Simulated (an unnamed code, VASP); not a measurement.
## Si2W: VASP beside the unnamed code

Contents of INCAR:

```
SYSTEM = Si2W
PREC = Accurate
ENCUT = 520
EDIFF = 1E-6
ISMEAR = 0
SIGMA = 0.2
LREAL = .FALSE.
LASPH = .TRUE.
NELM = 100
ALGO = Normal
ISIF = 2
LWAVE = .FALSE.
LCHARG = .FALSE.
GGA = PE
NBANDS = 43
```

Contents of KPOINTS:

```
Automatic mesh
0
G
  6 6 4
  0 0 0
```

POSCAR

```
Si2W
1.0
    4.6139992413      0.0000000029      0.0000000000
   -2.3069996232      3.9958405546      0.0000000000
    0.0000000000      0.0000000000      6.6463548496
Si W
6 3
Direct
    0.8363400872      0.6726801743      0.5000000000
    0.1636599128      0.8363400872      0.8333333333
    0.6726801743      0.8363400872      0.1666666667
    0.1636599128      0.3273198257      0.5000000000
    0.8363400872      0.1636599128      0.8333333333
    0.3273198257      0.1636599128      0.1666666667
    0.0000000000      0.5000000000      0.1666666667
    0.5000000000      0.5000000000      0.8333333333
    0.5000000000      0.0000000000      0.5000000000
```

Input for the unnamed code:

```yaml
crystal:
  lattice:
    - [4.6139992413, 2.9e-09, 0.0]
    - [-2.3069996232, 3.9958405546, 0.0]
    - [0.0, 0.0, 6.6463548496]
  atoms:
    - { symbol: Si, position: [0.8363400872, 0.6726801743, 0.5] }
    - { symbol: Si, position: [0.1636599128, 0.8363400872, 0.8333333333] }
    - { symbol: Si, position: [0.6726801743, 0.8363400872, 0.1666666667] }
    - { symbol: Si, position: [0.1636599128, 0.3273198257, 0.5] }
    - { symbol: Si, position: [0.8363400872, 0.1636599128, 0.8333333333] }
    - { symbol: Si, position: [0.3273198257, 0.1636599128, 0.1666666667] }
    - { symbol: W, position: [0.0, 0.5, 0.1666666667] }
    - { symbol: W, position: [0.5, 0.5, 0.8333333333] }
    - { symbol: W, position: [0.5, 0.0, 0.5] }
basis:
  ecutwfc: 420
kpoints:
  mp_grid: { grid: [6, 6, 4] }
hamiltonian:
  xc: pbe
scf:
  occupations: { method: gaussian, width: 0.2 }
  lower_state_search: "off"
output:
  forces: true
  stress: true
  eigenvalues: true
```

Alike in both runs: task single point; functional PBE; k mesh 6 × 6 × 4; occupations gaussian, width 0.2 eV; no spin polarisation.

|  | VASP | unnamed code |
| --- | --- | --- |
| version | VASP 6.6.1 | unnamed code |
| potentials or method | VASP PAW PBE potentials, release 64 (Si, W_sv) | scalar-relativistic, plane waves, PAW |
| plane-wave cutoff (eV) | 520 | 420 |
| valence electrons in the cell | 66 | 66 |

```tsv
	VASP	unnamed code	unnamed code less VASP
pressure (GPa)	0.1	0.0	-0.09
traceless stress, the component that is largest in VASP (GPa)	-0.06	-0.05	+0.003
rms of the force components (eV/Å)	0.004	0.003	-0.0018
```

Atom by atom the forces differ by 0.002 eV/Å (rms over components). The functional is the same, so the differences come from potentials, cutoffs and numerics.

Neither program's run includes spin-orbit coupling.

Run times:

|  | VASP | unnamed code |
| --- | --- | --- |
| wall time | not given | 3.9 s |
| run on | 1 core | 1 thread |
| processor | Intel Xeon 6975P-C (Granite Rapids) | AMD EPYC 9R45 (Zen 5) |
| launch command | `mpirun -np 1 vasp_std > vasp.out` | `dft run input.yaml --threads 1 --pin off --max-ram 2560MiB --backend cpu --events-out ev --progress --plain --runs-dir out` |

Each run was timed once on a host shared with other jobs, which can slow it. A time includes anything else that the run computed. The unnamed code was a development build. These times show the scale of the cost.
